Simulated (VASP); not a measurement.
# InGa3As4 (I-42m) in VASP: a series of runs

InGa3As4 is run at these levels: r2SCAN, PBE; tasks: single point.

All numbers are computed with VASP 6.6.1; they aren't measurements. Logs are shortened: lines on timing, memory, paths and dates and some standing lists are left out, and cuts for length are marked.

### Step 1. The cell of the first run

The structure is tetragonal, space group I-42m (No. 121). Conventional cell: a = 5.780 Å, b = 5.780 Å, c = 11.538 Å, α = 90.00°, β = 90.00°, γ = 90.00°. Ga (site symmetry -4) has 4 As at 2.47 Å within 3.3 Å. Within 3.2 Å of Ga (site symmetry -42m) lie 4 As at 2.45 Å. Within 3.2 Å of As (site symmetry m) lie 3 Ga at 2.45 to 2.47 Å and 1 In at 2.62 Å. Within 3.5 Å of In (site symmetry -42m) lie 4 As at 2.62 Å.

### Step 2. Single point, r2SCAN

Input file POSCAR:

```
InGa3As4
1.0
   -2.8900440255      2.8900440255      5.7688141672
    2.8900440255     -2.8900440255      5.7688141672
    2.8900440255      2.8900440255     -5.7688141672
Ga As In
3 4 1
Direct
    0.7500000000      0.2500000000      0.5000000000
    0.5000000000      0.5000000000      0.0000000000
    0.2500000000      0.7500000000      0.5000000000
    0.1327533333      0.6075492582      0.0000000000
    0.8672466667      0.8672466667      0.4747959249
    0.6075492582      0.1327533333      0.0000000000
    0.3924507418      0.3924507418      0.5252040751
    0.0000000000      0.0000000000      0.0000000000
```

Input file INCAR.step1:

```
PREC     = Accurate       # precision mode
ENCUT    = 520            # plane-wave cutoff, eV
ISMEAR   = -1             # smearing method
SIGMA    = 0.02           # smearing width, eV
LREAL    = F              # projectors in reciprocal space
LASPH    = T              # aspherical terms in the spheres
NELM     = 60             # most SCF steps
NBANDS   = 46             # bands
GGA      = PE             # functional
ALGO     = Normal         # electronic algorithm
EDIFF    = 1E-4           # SCF threshold, eV
LWAVE    = T              # write WAVECAR
LCHARG   = F              # write CHGCAR
```

Input file INCAR.step2:

```
PREC     = Accurate       # precision mode
ENCUT    = 520            # plane-wave cutoff, eV
EDIFF    = 1E-7           # SCF threshold, eV
ISMEAR   = -1             # smearing method
SIGMA    = 0.02           # smearing width, eV
LREAL    = F              # projectors in reciprocal space
LASPH    = T              # aspherical terms in the spheres
NELM     = 60             # most SCF steps
ALGO     = Normal         # electronic algorithm
ISIF     = 2              # what is computed and relaxed
LWAVE    = F              # write WAVECAR
LCHARG   = F              # write CHGCAR
METAGGA  = R2SCAN         # meta-GGA
LMIXTAU  = T            
NBANDS   = 46             # bands
ISTART   = 1
```

Input file KPOINTS:

```
regular mesh
0
Gamma
  6 6 6
```

Potentials or basis: VASP PAW PBE potentials, release 64 (Ga_d, As, In_d).

Started as:

```bash
> cat potpaw_PBE.64/Ga_d/POTCAR potpaw_PBE.64/As/POTCAR potpaw_PBE.64/In_d/POTCAR > POTCAR
> cp INCAR.step1 INCAR
> mpirun -np 1 vasp_std > vasp.out
> cp INCAR.step2 INCAR
> mpirun -np 1 vasp_std > vasp.out
```

OUTCAR:

```text
PREC = Accurate
   ENCUT = 520
   EDIFF = 1E-7
   ISMEAR = -1
   LREAL = F
   LASPH = T
   NELM = 60
   ISIF = 2
   METAGGA = R2SCAN
   ISTART = 1

 ion  position               nearest neighbor table
   1  0.750  0.250  0.500-   4 2.47   5 2.47   7 2.47   6 2.47
   2  0.500  0.500  0.000-   5 2.45   7 2.45   6 2.45   4 2.45
   3  0.250  0.750  0.500-   5 2.47   6 2.47   7 2.47   4 2.47
   4  0.133  0.608  0.000-   2 2.45   3 2.47   1 2.47   8 2.62
   5  0.867  0.867  0.475-   2 2.45   1 2.47   3 2.47   8 2.62
   6  0.608  0.133  0.000-   2 2.45   1 2.47   3 2.47   8 2.62
   7  0.392  0.392  0.525-   2 2.45   1 2.47   3 2.47   8 2.62
   8  0.000  0.000  0.000-   7 2.62   4 2.62   6 2.62   5 2.62

  LATTYP: Found a body centered tetragonal cell.
 ALAT       =     5.7800880510
 C/A-ratio  =     1.9960990616

  Lattice vectors:

 A1 = (  -2.8900440255,   2.8900440255,   5.7688141672)
 A2 = (   2.8900440255,  -2.8900440255,   5.7688141672)
 A3 = (   2.8900440255,   2.8900440255,  -5.7688141672)

Analysis of symmetry for initial positions (statically):
=====================================================================
 Subroutine PRICEL returns:
 Original cell was already a primitive cell.

 Routine SETGRP: Setting up the symmetry group for a
 body centered tetragonal supercell.

 Subroutine GETGRP returns: Found  8 space group operations
 (whereof  8 operations were pure point group operations)
 out of a pool of 16 trial point group operations.

The static configuration has the point symmetry D_2d.

Analysis of symmetry for dynamics (positions and initial velocities):
=====================================================================
 Subroutine PRICEL returns:
 Original cell was already a primitive cell.

 Routine SETGRP: Setting up the symmetry group for a
 body centered tetragonal supercell.

 Subroutine GETGRP returns: Found  8 space group operations
 (whereof  8 operations were pure point group operations)
 out of a pool of 16 trial point group operations.

The dynamic configuration has the point symmetry D_2d.

 Subroutine INISYM returns: Found  8 space group operations
 (whereof  8 operations are pure point group operations),
 and found     1 'primitive' translations

[... 109 lines left out ...]
   NSW    =      0    number of steps for IOM
   IBRION =     -1    ionic relax: 0-MD 1-quasi-New 2-CG
   NFREE  =      0    steps in history (QN), initial steepest desc. (CG)
   ISIF   =      2    stress and relaxation
   ISYM   =      2    0-nonsym 1-usesym 2-fastsym
   POTIM  = 0.5000    time-step for ionic-motion
   TEBEG  =    0.0;   TEEND  =   0.0 temperature during run
   PSTRESS=    0.0 pullay stress
   NELECT =      72.0000    total number of electrons
   NUPDOWN=      -1.0000    fix difference up-down
   EMIN   =  10.00;   EMAX   =-10.00  energy-range for DOS
   EFERMI =   0.00;   METHOD = LEGACY
   ISMEAR =    -1;   SIGMA  =   0.02  broadening in eV -4-tet -1-fermi 0-gaus
   EFERMI_NEDOS =   21; number of points for ismear=-14 and -15
   IALGO  =     38    algorithm
   IMIX   =      4    mixing-type and parameters
     AMIX     =   0.40;   BMIX     =  1.00
     AMIX_MAG =   1.60;   BMIX_MAG =  1.00
  volume/ion in A,a.u.               =      24.09       162.58
  Fermi-wavevector in a.u.,A,eV,Ry     =   1.179054  2.228090 18.914401  1.390169
  Thomas-Fermi vector in A             =   2.315372
   LORBIT       =      0    0 simple, 1 ext, 2 COOP (PROOUT), +10 PAW based schemes
   METAGGA = R2SCAN    functional components
   LHFCALC =     F    Hartree Fock is set to
   AEXX    =    0.0000 exact exchange contribution
   IVDW    =     0    specifies the selected vdW correction
   LEPSILON=     F    determine dielectric tensor
   LRPA    =     F    only Hartree local field effects (RPA)
 non-spin polarized calculation
  energy-cutoff  :      520.00
  volume of cell :      192.73
 maximum number of plane-waves:      5224
 NGX is ok and might be reduce to    54
   NGX = 27   NGY = 27   NGZ = 27

 number of electron      72.0000009 magnetization

 Free energy of the ion-electron system (eV)
  ---------------------------------------------------
  ext. energy  EPLUGINS =         0.00000000
  ---------------------------------------------------
  free energy    TOTEN  =      -119.13187523 eV

  energy without entropy =     -119.13187523  energy(sigma->0) =     -119.13187523

 E-fermi :   4.0777     XC(G=0): -10.0438

 val. band max:        3.7616549049   @ k =   0.0000   0.0000   0.0000
 cond. band min:       4.3782797269   @ k =   0.0000   0.0000   0.0000
 fundamental gap:      0.6166248220
 Fermi energy:         4.0776919994

 k-point     1 :       0.0000    0.0000    0.0000
  band No.  band energies     occupation
      1     -11.5611      2.00000
      2     -11.5473      2.00000
      3     -11.5473      2.00000
      4     -11.4680      2.00000
      5     -11.4679      2.00000
      6     -11.4385      2.00000
[... 1165 lines left out ...]
     45       8.5124      0.00000
     46       9.1416      0.00000

 [... further k-points ...]

------------------------ aborting loop because EDIFF is reached ----------------------------------------

  FORCE on cell =-STRESS in cart. coord.  units (eV):
  Direction    XX          YY          ZZ          XY          YZ          ZX
  --------------------------------------------------------------------------------------
  -------------------------------------------------------------------------------------
  Total        0.0721095      0.0721095      0.0812571      0.0000000     -0.0000000      0.0000000
  in kB        0.5994427      0.5994427      0.6754865      0.0000000     -0.0000000      0.0000000
  external PRESSURE =       0.6247906 kB  Pullay stress =       0.0000000 kB

 VOLUME and BASIS-vectors are now :
 -----------------------------------------------------------------------------
  energy-cutoff  :      520.00
  volume of cell :      192.73
      direct lattice vectors                 reciprocal lattice vectors
    -2.890044025  2.890044025  5.768814167     0.000000000  0.173007745  0.086672925
     2.890044025 -2.890044025  5.768814167     0.173007745  0.000000000  0.086672925
     2.890044025  2.890044025 -5.768814167     0.173007745  0.173007745  0.000000000

 POSITION                                       TOTAL-FORCE (eV/Angst)
 -----------------------------------------------------------------------------------
      0.00000      2.89004      2.88441        -0.000000     -0.000000      0.000000
      0.00000      0.00000      5.76881        -0.000000     -0.000000      0.000000
      2.89004      0.00000      2.88441        -0.000000     -0.000000      0.000000
      1.37218     -1.37218      4.27067         0.003119     -0.003119     -0.000729
      1.37218      1.37218      7.26696         0.003119      0.003119      0.000729
     -1.37218      1.37218      4.27067        -0.003119      0.003119     -0.000729
      1.51786      1.51786      1.49815        -0.003119     -0.003119      0.000729
      0.00000      0.00000      0.00000        -0.000000     -0.000000     -0.000000
 -----------------------------------------------------------------------------------
    total drift:                               -0.000590     -0.000590     -0.000432

  FREE ENERGIE OF THE ION-ELECTRON SYSTEM (eV)
  ---------------------------------------------------
  free  energy   TOTEN  =      -119.1318752302 eV

  energy  without entropy=     -119.1318752284  energy(sigma->0) =     -119.13187523
```

OUTCAR.step1:

```text
PREC = Accurate
   ENCUT = 520
   ISMEAR = -1
   LREAL = F
   LASPH = T
[... 1420 lines left out ...]
      1.37218      1.37218      7.26696         0.009474      0.009474      0.002091
     -1.37218      1.37218      4.27067        -0.009474      0.009474     -0.002091
      1.51786      1.51786      1.49815        -0.009474     -0.009474      0.002091
      0.00000      0.00000      0.00000        -0.000000     -0.000000      0.000000
 -----------------------------------------------------------------------------------
    total drift:                                0.000011      0.000011      0.000004

  FREE ENERGIE OF THE ION-ELECTRON SYSTEM (eV)
  ---------------------------------------------------
  free  energy   TOTEN  =       -32.3950477266 eV

  energy  without entropy=      -32.3950056935  energy(sigma->0) =      -32.39502671
```

OSZICAR.step1:

```text
N       E                     dE             d eps       ncg     rms          rms(c)
DAV:   1     0.665421838376E+03    0.66542E+03   -0.32134E+04  2860   0.208E+03
DAV:   2     0.801596989122E+02   -0.58526E+03   -0.56533E+03  2924   0.571E+02
DAV:   3    -0.260336151488E+02   -0.10619E+03   -0.10295E+03  3150   0.190E+02
DAV:   4    -0.329316928176E+02   -0.68981E+01   -0.68489E+01  3516   0.470E+01
DAV:   5    -0.331411750559E+02   -0.20948E+00   -0.20929E+00  4058   0.866E+00    0.663E+00
DAV:   6    -0.324633640290E+02    0.67781E+00   -0.12261E+00  3982   0.122E+01    0.392E+00
DAV:   7    -0.323910122857E+02    0.72352E-01   -0.65147E-01  3776   0.390E+00    0.115E+00
DAV:   8    -0.323928409527E+02   -0.18287E-02   -0.10106E-01  3390   0.324E+00    0.404E-01
DAV:   9    -0.323943707700E+02   -0.15298E-02   -0.12253E-02  3310   0.155E+00    0.201E-01
DAV:  10    -0.323948464763E+02   -0.47571E-03   -0.25963E-03  3816   0.494E-01    0.180E-01
DAV:  11    -0.323949820319E+02   -0.13556E-03   -0.24272E-04  2702   0.147E-01    0.964E-02
DAV:  12    -0.323950477266E+02   -0.65695E-04   -0.34093E-04  2794   0.250E-01
   1 F= -.32395048E+02 E0= -.32395027E+02  d E =-.420331E-04
```

It took 20 min on 1 thread of Intel Xeon 6975P-C (Granite Rapids), shared host; peak memory 0.57 GiB.

What came out:

```yaml
Free_energy: -119.1319 eV
Pressure: 0.1 GPa
Largest_force: 0.004 eV/Å
Band_gap_on_the_k_mesh: 0.62 eV
```

Forces in eV/Å, atoms in the order of the input:
```
Ga   0.000  0.000  0.000
Ga   0.000  0.000  0.000
Ga   0.000  0.000  0.000
As   0.003 -0.003 -0.001
As   0.003  0.003  0.001
As  -0.003  0.003 -0.001
As  -0.003 -0.003  0.001
In   0.000  0.000  0.000
```

Caveat: the PAW data sets were made with another functional, which shifts forces and pressure a little; spin-orbit coupling is left out, which moves the levels of the heavy elements.

### Step 3. Single point, r2SCAN

POSCAR is that of step 2.

Input file INCAR.step1:

```
SYSTEM = InGa3As4
PREC     = Accurate       ! precision mode
ENCUT    = 520            ! plane-wave cutoff, eV
ISMEAR   = 0              ! smearing method
SIGMA    = 0.01           ! smearing width, eV
LREAL    = .FALSE.        ! projectors in reciprocal space
LASPH    = .TRUE.         ! aspherical terms in the spheres
NELM     = 60             ! most SCF steps
NBANDS   = 46             ! bands
GGA      = PE             ! functional
ALGO     = Normal         ! electronic algorithm
EDIFF    = 1E-4           ! SCF threshold, eV
LWAVE    = .TRUE.         ! write WAVECAR
LCHARG   = .FALSE.        ! write CHGCAR
```

Input file INCAR.step2:

```
SYSTEM = InGa3As4
PREC     = Accurate       ! precision mode
ENCUT    = 520            ! plane-wave cutoff, eV
EDIFF    = 1E-7           ! SCF threshold, eV
ISMEAR   = 0              ! smearing method
SIGMA    = 0.01           ! smearing width, eV
LREAL    = .FALSE.        ! projectors in reciprocal space
LASPH    = .TRUE.         ! aspherical terms in the spheres
NELM     = 60             ! most SCF steps
ALGO     = Normal         ! electronic algorithm
ISIF     = 2              ! what is computed and relaxed
LWAVE    = .FALSE.        ! write WAVECAR
LCHARG   = .TRUE.         ! write CHGCAR
METAGGA  = R2SCAN         ! meta-GGA
LMIXTAU  = .TRUE.       
LELF     = .TRUE.         ! ELF
LVHAR    = .TRUE.       
NBANDS   = 46             ! bands
ISTART   = 1
```

Input file KPOINTS:

```
regular mesh
0
G
  6 6 6
  0 0 0
```

Potentials or basis: VASP PAW PBE potentials, release 64 (Ga_d, As, In_d).

Started as:

```bash
> cat potpaw_PBE.64/Ga_d/POTCAR potpaw_PBE.64/As/POTCAR potpaw_PBE.64/In_d/POTCAR > POTCAR
> cp INCAR.step1 INCAR
> mpirun -np 1 vasp_std > vasp.out
> cp INCAR.step2 INCAR
> mpirun -np 1 vasp_std > vasp.out
```

Run time: 19 min. Hardware: 1 thread of Intel Xeon 6975P-C (Granite Rapids), shared host; peak memory 0.58 GiB.

Results (log left out):

* Free energy: -119.1319 eV
* Pressure: 0.1 GPa
* Largest force: 0.004 eV/Å
* Band gap on the k mesh: 0.62 eV

Forces in eV/Å, atoms in the order of the input:
```
Ga   0.000  0.000  0.000
Ga   0.000  0.000  0.000
Ga   0.000  0.000  0.000
As   0.003 -0.003 -0.001
As   0.003  0.003  0.001
As  -0.003  0.003 -0.001
As  -0.003 -0.003  0.001
In   0.000  0.000  0.000
```

Levels at points of the mesh, in eV from the valence-band top:
```csv
k point,band 33,band 34,band 35,band 36,band 37,band 38,band 39,band 40
"(0.00, 0.00, 0.00)",-2.60,-0.05,0.00,0.00,0.62,1.79,2.04,4.06
"(0.50, 0.00, 0.00)",-2.34,-1.96,-1.26,-1.21,3.06,3.46,3.50,3.57
"(0.50, 0.50, 0.00)",-1.22,-1.13,-0.93,-0.93,1.13,1.45,2.70,3.30
"(0.50, 0.50, 0.50)",-1.86,-1.86,-1.42,-1.42,1.82,1.82,1.95,2.15
```

Caveat: the PAW data sets were made with another functional, which shifts forces and pressure a little; spin-orbit coupling is left out, which moves the levels of the heavy elements.

(Continued in part 2 of 2.)
